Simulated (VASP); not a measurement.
# Si16B (a cell with a defect) in VASP: relaxation of the atoms with PBE+D3(BJ)

Aim: the relaxation of the atoms of Si16B (a cell with a defect) with PBE+D3(BJ).

Everything below comes from runs of VASP 6.6.1. Logs are shortened: lines on timing, memory, paths and dates and some standing lists are left out, and cuts for length are marked.

### 1 The cell of the first run

The cell holds a defect, 17 atoms: a = 7.679 Å, b = 7.679 Å, c = 7.679 Å, α = 60.00°, β = 60.00°, γ = 60.00°.

### 2 Relaxation of the atoms, PBE+D3(BJ), collinear spin

File INCAR:

```
SYSTEM = Si16B
PREC = Accurate
ENCUT = 520
EDIFF = 1E-6
ISMEAR = -1
SIGMA = 0.02
LREAL = Auto
LASPH = .True.
NELM = 150
ALGO = Normal
ISIF = 2
LWAVE = .False.
LCHARG = .False.
ISPIN = 2
MAGMOM = 0 0 0 0 0 0 0 0 0 0 0 0 0 0 0 0 1
LORBIT = 11
GGA = PE
IVDW = 12
IBRION = 2
NSW = 45
EDIFFG = -0.08
KPAR = 2
```

File KPOINTS:

```
regular mesh
0
Gamma
  2 2 2
  0 0 0
```

File POSCAR:

```
Si16B
1.0
    0.0000000000      5.4300000000      5.4300000000
    5.4300000000      0.0000000000      5.4300000000
    5.4300000000      5.4300000000      0.0000000000
Si B
16 1
Direct
    0.0000000000      0.0000000000      0.0000000000
    0.1250000000      0.1250000000      0.1250000000
    0.0000000000      0.0000000000      0.5000000000
    0.1250000000      0.1250000000      0.6250000000
    0.0000000000      0.5000000000      0.0000000000
    0.1250000000      0.6250000000      0.1250000000
    0.0000000000      0.5000000000      0.5000000000
    0.1250000000      0.6250000000      0.6250000000
    0.5000000000      0.0000000000      0.0000000000
    0.6250000000      0.1250000000      0.1250000000
    0.5000000000      0.0000000000      0.5000000000
    0.6250000000      0.1250000000      0.6250000000
    0.5000000000      0.5000000000      0.0000000000
    0.6250000000      0.6250000000      0.1250000000
    0.5000000000      0.5000000000      0.5000000000
    0.6250000000      0.6250000000      0.6250000000
    0.3722538000      0.8764234000      0.8721629000
```

Potentials or basis: VASP PAW PBE potentials, release 64 (Si, B).

The run is started by

```sh
$ cat potpaw_PBE.64/Si/POTCAR potpaw_PBE.64/B/POTCAR > POTCAR
$ mpirun -np 4 vasp_std > vasp.out
```

OUTCAR:

```text
SYSTEM = Si16B
   PREC = Accurate
   ENCUT = 520
   EDIFF = 1E-6
   ISMEAR = -1
   LREAL = Auto
   LASPH = .True.
   NELM = 150
   ISIF = 2
   ISPIN = 2
   LORBIT = 11
   GGA = PE
   IVDW = 12
   IBRION = 2
   NSW = 45
   EDIFFG = -0.08
 IVDW          = 12

 ion  position               nearest neighbor table
   1  0.000  0.000  0.000-  17 2.33   4 2.35   6 2.35  10 2.35   2 2.35
   2  0.125  0.125  0.125-   1 2.35   3 2.35   5 2.35   9 2.35
   3  0.000  0.000  0.500-   2 2.35   4 2.35   8 2.35  12 2.35
   4  0.125  0.125  0.625-   1 2.35   3 2.35   7 2.35  11 2.35
   5  0.000  0.500  0.000-   2 2.35   6 2.35   8 2.35  14 2.35
   6  0.125  0.625  0.125-   1 2.35   5 2.35   7 2.35  13 2.35
   7  0.000  0.500  0.500-   4 2.35   6 2.35   8 2.35  16 2.35
   8  0.125  0.625  0.625-   3 2.35   5 2.35   7 2.35  15 2.35
   9  0.500  0.000  0.000-   2 2.35  10 2.35  12 2.35  14 2.35  17 2.38
  10  0.625  0.125  0.125-   1 2.35   9 2.35  11 2.35  13 2.35
  11  0.500  0.000  0.500-  17 2.33  10 2.35  12 2.35  16 2.35   4 2.35
  12  0.625  0.125  0.625-   3 2.35   9 2.35  11 2.35  15 2.35
  13  0.500  0.500  0.000-   6 2.35  10 2.35  14 2.35  16 2.35  17 2.36
  14  0.625  0.625  0.125-   5 2.35   9 2.35  13 2.35  15 2.35
  15  0.500  0.500  0.500-   8 2.35  12 2.35  14 2.35  16 2.35
  16  0.625  0.625  0.625-   7 2.35  11 2.35  13 2.35  15 2.35
  17  0.372  0.876  0.872-  11 2.33   1 2.33  13 2.36   9 2.38

  LATTYP: Found a face centered cubic cell.
 ALAT       =    10.8600000000

  Lattice vectors:

 A1 = (   0.0000000000,   5.4300000000,   5.4300000000)
 A2 = (   5.4300000000,   0.0000000000,   5.4300000000)
 A3 = (   5.4300000000,   5.4300000000,   0.0000000000)

Analysis of symmetry for initial positions (statically):
=====================================================================
 Subroutine PRICEL returns:
 Original cell was already a primitive cell.

 Routine SETGRP: Setting up the symmetry group for a
 face centered cubic supercell.

 Subroutine GETGRP returns: Found  1 space group operations
 (whereof  1 operations were pure point group operations)
 out of a pool of 48 trial point group operations.

The static configuration has the point symmetry C_1 .

Analysis of symmetry for dynamics (positions and initial velocities):
=====================================================================
 Subroutine PRICEL returns:
 Original cell was already a primitive cell.

 Routine SETGRP: Setting up the symmetry group for a
 face centered cubic supercell.

 Subroutine GETGRP returns: Found  1 space group operations
 (whereof  1 operations were pure point group operations)
 out of a pool of 48 trial point group operations.

The dynamic configuration has the point symmetry C_1 .

Analysis of structural, dynamic, and magnetic symmetry:
=====================================================================
 Subroutine PRICEL returns:
 Original cell was already a primitive cell.

 Routine SETGRP: Setting up the symmetry group for a
 face centered cubic supercell.

 Subroutine GETGRP returns: Found  1 space group operations
 (whereof  1 operations were pure point group operations)
 out of a pool of 48 trial point group operations.

The overall configuration has the point symmetry C_1 .

 Subroutine INISYM returns: Found  1 space group operations
 (whereof  1 operations are pure point group operations),
 and found     1 'primitive' translations

----------------------------------------------------------------------------------------

                                     Primitive cell

  volume of cell :     320.2060

  direct lattice vectors                    reciprocal lattice vectors
     0.000000000  5.430000000  5.430000000    -0.092081031  0.092081031  0.092081031
     5.430000000  0.000000000  5.430000000     0.092081031 -0.092081031  0.092081031
     5.430000000  5.430000000  0.000000000     0.092081031  0.092081031 -0.092081031

  length of vectors
     7.679179644  7.679179644  7.679179644     0.159489025  0.159489025  0.159489025

  position of ions in fractional coordinates (direct lattice)
     0.000000000  0.000000000  0.000000000
     0.125000000  0.125000000  0.125000000
     0.000000000  0.000000000  0.500000000
     0.125000000  0.125000000  0.625000000
     0.000000000  0.500000000  0.000000000
     0.125000000  0.625000000  0.125000000
[... 9 lines left out ...]
     0.625000000  0.625000000  0.625000000
     0.372253800  0.876423400  0.872162900

  ion indices of the primitive-cell ions
   primitive index   ion index
                 1           1
                 2           2
                 3           3
                 4           4
                 5           5
                 6           6
[... 9 lines left out ...]
                16          16
                17          17

----------------------------------------------------------------------------------------

 KPOINTS: regular mesh

Automatic generation of k-mesh.
 Grid dimensions read from file:
 generate k-points for:    2    2    2

 Generating k-lattice:

  Cartesian coordinates                     Fractional coordinates (reciprocal lattice)
    -0.046040516  0.046040516  0.046040516     0.500000000  0.000000000  0.000000000
     0.046040516 -0.046040516  0.046040516     0.000000000  0.500000000  0.000000000
     0.046040516  0.046040516 -0.046040516     0.000000000  0.000000000  0.500000000

  Length of vectors
     0.079744512  0.079744512  0.079744512

  Shift w.r.t. Gamma in fractional coordinates (k-lattice)
     0.000000000  0.000000000  0.000000000

 Subroutine IBZKPT returns following result:
 ===========================================

 Found      8 irreducible k-points:

 Following reciprocal coordinates:
            Coordinates               Weight
  0.000000  0.000000  0.000000      1.000000
  0.500000  0.000000  0.000000      1.000000
  0.000000  0.500000  0.000000      1.000000
  0.000000  0.000000  0.500000      1.000000
  0.500000  0.500000  0.500000      1.000000
  0.500000  0.500000  0.000000      1.000000
  0.000000  0.500000  0.500000      1.000000
  0.500000  0.000000  0.500000      1.000000
   k-points           NKPTS =      8   k-points in BZ     NKDIM =      8   number of bands    NBANDS=     44
   number of dos      NEDOS =    301   number of ions     NIONS =     17
   total plane-waves  NPLWV = 216000
   dimension x,y,z NGX =    60 NGY =   60 NGZ =   60
   dimension x,y,z NGXF=   120 NGYF=  120 NGZF=  120
   ions per type =              16   1
   NGX,Y,Z   is equivalent  to a cutoff of  12.99, 12.99, 12.99 a.u.
   NGXF,Y,Z  is equivalent  to a cutoff of  25.98, 25.98, 25.98 a.u.
 SYSTEM =  Si16B
   PREC   = accura    normal or accurate (medium, high low for compatibility)
   ISTART =      0    job   : 0-new  1-cont  2-samecut
   ICHARG =      2    charge: 1-file 2-atom 10-const
   ISPIN  =      2    spin polarized calculation?
   LNONCOLLINEAR =      F non collinear calculations
   LSORBIT =      F    spin-orbit coupling
   LASPH  =      T    aspherical Exc in radial PAW
   ENCUT  =  520.0 eV  38.22 Ry    6.18 a.u.  14.28 14.28 14.28*2*pi/ulx,y,z
   NELM   =    150;   NELMIN=  2; NELMDL= -5     # of ELM steps
   EDIFF  = 0.1E-05   stopping-criterion for ELM
   LREAL  =      T    real-space projection
   EDIFFG = -.8E-01   stopping-criterion for IOM
   NSW    =     45    number of steps for IOM
   IBRION =      2    ionic relax: 0-MD 1-quasi-New 2-CG
   NFREE  =      1    steps in history (QN), initial steepest desc. (CG)
   ISIF   =      2    stress and relaxation
   ISYM   =      2    0-nonsym 1-usesym 2-fastsym
   POTIM  = 0.5000    time-step for ionic-motion
   TEBEG  =    0.0;   TEEND  =   0.0 temperature during run
   PSTRESS=    0.0 pullay stress
   NELECT =      67.0000    total number of electrons
   NUPDOWN=      -1.0000    fix difference up-down
   EMIN   =  10.00;   EMAX   =-10.00  energy-range for DOS
   EFERMI =   0.00;   METHOD = LEGACY
   ISMEAR =    -1;   SIGMA  =   0.02  broadening in eV -4-tet -1-fermi 0-gaus
   EFERMI_NEDOS =   21; number of points for ismear=-14 and -15
   IALGO  =     38    algorithm
   IMIX   =      4    mixing-type and parameters
     AMIX     =   0.40;   BMIX     =  1.00
     AMIX_MAG =   1.60;   BMIX_MAG =  1.00
  volume/ion in A,a.u.               =      18.84       127.11
  Fermi-wavevector in a.u.,A,eV,Ry     =   0.971904  1.836632 12.852022  0.944597
  Thomas-Fermi vector in A             =   2.102159
   LORBIT       =     11    0 simple, 1 ext, 2 COOP (PROOUT), +10 PAW based schemes
   GGA     = PE    functional components
   LHFCALC =     F    Hartree Fock is set to
   AEXX    =    0.0000 exact exchange contribution
   IVDW    =    12    specifies the selected vdW correction
   LEPSILON=     F    determine dielectric tensor
   LRPA    =     F    only Hartree local field effects (RPA)
 conjugate gradient relaxation of ions
 spin polarized calculation
  energy-cutoff  :      520.00
  volume of cell :      320.21
 maximum number of plane-waves:      8646
 NGX is ok and might be reduce to    60

--------------------------------------- Ionic step        1  -------------------------------------------

 number of electron      67.0000003 magnetization      -0.0008079

 number of electron      67.0000003 magnetization       0.0000326

 Free energy of the ion-electron system (eV)
  ---------------------------------------------------
  ext. energy  EPLUGINS =         0.00000000
  ---------------------------------------------------
  free energy    TOTEN  =       -88.53662114 eV

  energy without entropy =      -88.53307390  energy(sigma->0) =      -88.53484752

------------------------ aborting loop because EDIFF is reached ----------------------------------------

 Edisp (eV)   -5.34045

 E8    (eV) :    -2.1987
[... 162 lines left out ...]
 number of electron      67.0000001 magnetization       0.0000002

 number of electron      67.0000001 magnetization      -0.0000001

 Free energy of the ion-electron system (eV)
  ---------------------------------------------------
  ext. energy  EPLUGINS =         0.00000000
  ---------------------------------------------------
  free energy    TOTEN  =       -88.61926179 eV

  energy without entropy =      -88.61913255  energy(sigma->0) =      -88.61919717

 E-fermi :   6.3554     XC(G=0):  -9.5682

 val. band max:        6.2155907246   @ k =   0.5000   0.5000   0.5000
 cond. band min:       6.4920804405   @ k =   0.0000   0.0000   0.0000
 fundamental gap:      0.2764897158
 Fermi energy:         6.3554388173

 spin component 1

 k-point     1 :       0.0000    0.0000    0.0000
  band No.  band energies     occupation
      1      -6.2770      1.00000
      2      -3.8549      1.00000
      3      -3.8258      1.00000
      4      -3.8169      1.00000
      5      -3.8060      1.00000
      6      -2.4494      1.00000
[... 365 lines left out ...]
     43       9.6519      0.00000
     44      10.0431      0.00000
 Fermi energy:         6.3554388173

 spin component 2

 k-point     1 :       0.0000    0.0000    0.0000
  band No.  band energies     occupation
      1      -6.2770      1.00000
      2      -3.8549      1.00000
      3      -3.8258      1.00000
      4      -3.8169      1.00000
      5      -3.8060      1.00000
      6      -2.4494      1.00000
[... 413 lines left out ...]
  FREE ENERGIE OF THE ION-ELECTRON SYSTEM (eV)
  ---------------------------------------------------
  free  energy   TOTEN  =       -93.9591667448 eV

  energy  without entropy=      -93.9590375052  energy(sigma->0) =      -93.95910212

 reached required accuracy - stopping structural energy minimisation

 total charge

# of ion       s       p       d       tot
------------------------------------------
    1        0.738   0.946   0.000   1.684
    2        0.757   0.934   0.000   1.691
    3        0.742   0.955   0.000   1.697
    4        0.757   0.931   0.000   1.688
    5        0.741   0.956   0.000   1.697
    6        0.757   0.933   0.000   1.690
[... 9 lines left out ...]
   16        0.757   0.933   0.000   1.690
   17        0.825   0.762   0.000   1.587
--------------------------------------------------
tot         12.807  15.811   0.000  28.618

 magnetization (x)

# of ion       s       p       d       tot
------------------------------------------
    1       -0.000  -0.000   0.000  -0.000
    2        0.000   0.000   0.000   0.000
    3       -0.000  -0.000   0.000  -0.000
    4        0.000  -0.000   0.000  -0.000
    5       -0.000  -0.000   0.000  -0.000
    6       -0.000   0.000   0.000   0.000
[... 9 lines left out ...]
   16        0.000  -0.000   0.000   0.000
   17        0.000  -0.000   0.000  -0.000
--------------------------------------------------
tot         -0.000  -0.000   0.000  -0.000
```

Wall time 3.9 min (4 MPI ranks of Intel Xeon Platinum 8488C (Sapphire Rapids), shared host); peak memory 0.47 GiB.

What came out:

* Free energy: -93.9592 eV
* Energy gained by relaxing: 4.8 meV/atom
* Ionic steps: 4
* Pressure after relaxing: 0.5 GPa
* Largest force after relaxing: 0.038 eV/Å
* Net moment: 0.00 μB per cell
* Valence electrons inside the program's atomic spheres: Si 1.68, 1.69, 1.70, 1.67 (each value once); B 1.59
* Dispersion energy per atom: -0.314 eV

Forces on the atoms (eV/Å):
```
Si   0.003 -0.004 -0.002
Si   0.026  0.001 -0.002
Si  -0.020  0.022 -0.020
Si   0.001 -0.025  0.001
Si  -0.020 -0.019  0.020
Si   0.002  0.001 -0.026
Si   0.021  0.023  0.021
Si   0.000  0.001  0.000
Si  -0.004 -0.005 -0.004
Si  -0.003 -0.012 -0.003
Si  -0.003 -0.004  0.003
Si  -0.002  0.000  0.026
Si   0.001 -0.002  0.001
Si   0.000  0.027  0.000
Si   0.020 -0.018 -0.020
Si  -0.026  0.001  0.002
B    0.003  0.013  0.002
```

Step by step:
```tsv
step	energy change (eV)	largest force (eV/Å)	pressure (GPa)
1	0.0000	0.6340	0.15
2	-0.0636	0.2534	0.32
3	-0.0774	0.1384	0.53
4	-0.0821	0.0381	0.49
```

Final structure:
```xyz
17
Lattice="0.0000 5.4300 5.4300 5.4300 0.0000 5.4300 5.4300 5.4300 0.0000" Properties=species:S:1:pos:R:3 pbc="T T T"
Si   10.8315    5.4606    5.4593
Si    1.3809    1.3588    1.3592
Si    2.7200    8.1383    5.4350
Si    4.0724    4.0484    1.3573
Si    2.7212    5.4351    8.1381
Si    4.0713    1.3580    4.0487
Si    5.4251    8.1391    8.1401
Si    6.7878    4.0738    4.0728
Si   10.8286    8.1146    8.1136
Si    1.3568    4.0691    4.0718
Si    8.1742    5.4606    8.1165
Si    4.0742    6.7888    4.0960
Si    8.1762    8.1156    5.4612
Si    4.0731    4.0954    6.7881
Si    5.4231    5.4351    5.4362
Si    6.7637    6.7880    6.7863
B     9.4947    6.7580    6.7801
```

Levels at points of the mesh, in eV from the Fermi level:
Spin up:
```tsv
k point	band 31	band 32	band 33	band 34	band 35	band 36
(0.00, 0.00, 0.00)	-0.39	-0.39	-0.38	0.14	0.16	0.18
(0.50, 0.00, 0.00)	-1.23	-1.07	-1.07	-0.18	1.00	1.04
(0.00, 0.50, 0.00)	-1.22	-1.08	-1.07	-0.16	1.00	1.05
(0.00, 0.00, 0.50)	-1.23	-1.07	-1.07	-0.18	1.00	1.04
(0.50, 0.50, 0.50)	-1.23	-1.08	-1.08	-0.14	1.02	1.04
(0.50, 0.50, 0.00)	-1.73	-1.64	-0.69	0.30	1.05	1.15
(0.00, 0.50, 0.50)	-1.73	-1.64	-0.69	0.30	1.05	1.15
(0.50, 0.00, 0.50)	-1.73	-1.64	-0.69	0.30	1.06	1.15
```
Spin down:
| k point | band 29 | band 30 | band 31 | band 32 | band 33 | band 34 | band 35 | band 36 | band 37 | band 38 |
| --- | --- | --- | --- | --- | --- | --- | --- | --- | --- | --- |
| (0.00, 0.00, 0.00) | -1.53 | -1.53 | -0.39 | -0.39 | -0.38 | 0.14 | 0.16 | 0.18 | 0.47 | 0.47 |
| (0.50, 0.00, 0.00) | -1.28 | -1.24 | -1.23 | -1.07 | -1.07 | -0.18 | 1.00 | 1.04 | 1.22 | 1.22 |
| (0.00, 0.50, 0.00) | -1.29 | -1.24 | -1.22 | -1.08 | -1.07 | -0.16 | 1.00 | 1.05 | 1.22 | 1.22 |
| (0.00, 0.00, 0.50) | -1.28 | -1.24 | -1.23 | -1.07 | -1.07 | -0.18 | 1.00 | 1.04 | 1.22 | 1.22 |
| (0.50, 0.50, 0.50) | -1.30 | -1.24 | -1.23 | -1.08 | -1.08 | -0.14 | 1.02 | 1.04 | 1.21 | 1.22 |
| (0.50, 0.50, 0.00) | -1.89 | -1.74 | -1.73 | -1.64 | -0.69 | 0.30 | 1.05 | 1.15 | 1.16 | 1.34 |
| (0.00, 0.50, 0.50) | -1.89 | -1.74 | -1.73 | -1.64 | -0.69 | 0.30 | 1.05 | 1.15 | 1.16 | 1.34 |
| (0.50, 0.00, 0.50) | -1.89 | -1.74 | -1.73 | -1.64 | -0.69 | 0.30 | 1.06 | 1.15 | 1.15 | 1.34 |

Caveat: the k points lie up to 0.50 Å⁻¹ apart; the relaxation stopped at a loose force limit of 0.08 eV/Å, so its end isn't a converged minimum.
